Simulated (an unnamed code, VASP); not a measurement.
# One calculation of Zn, two programs

```
CELL_PARAMETERS angstrom
2.67000 0.00000 0.00000
-1.33500 2.31229 0.00000
0.00000 0.00000 4.96600
ATOMIC_POSITIONS crystal
Zn 0.31333 0.65667 0.23500
Zn 0.68667 0.34333 0.76500
```

Change from the starting cell: shortest bond scaled by 0.94, PAW files.

Alike in both runs: task electric field gradients; functional PBE; k mesh 13 × 13 × 6; occupations fermi-dirac, width 0.05 eV; no spin polarisation.

|  | VASP | unnamed code |
| --- | --- | --- |
| version | VASP 6.6.1 | unnamed code |
| potentials or method | VASP PAW PBE potentials, release 64 (Zn) | PAW with the unnamed code's default frozen-core files, scalar-relativistic |
| plane-wave cutoff (eV) | 520 | 420 |
| valence electrons in the cell | 24 | 24 |

|  | VASP | unnamed code | unnamed code less VASP |
| --- | --- | --- | --- |
| pressure (GPa) | 0.0 | -0.3 | -0.33 |
| traceless stress, the component that is largest in VASP (GPa) | 0.71 | 0.84 | +0.129 |
| rms of the force components (eV/Å) | 0.186 | 0.182 | -0.0047 |
| size of Vzz on the site where it differs most (V/Å²) | 37.6 | 37.7 | +0.16 |

Atom by atom the forces differ by 0.005 eV/Å (rms over components).

Cost of the runs:

- unnamed code: 5.1 s of wall time on 1 thread of an Intel Xeon 6975P-C (Granite Rapids), started by `dft run input.yaml --threads 1 --pin off --max-ram 2048MiB --backend cpu --events-out ev --progress --plain --runs-dir out`.

Each run was timed once on a shared host, so it is rough. A run may also have computed things that aren't shown. The unnamed code was a development build.
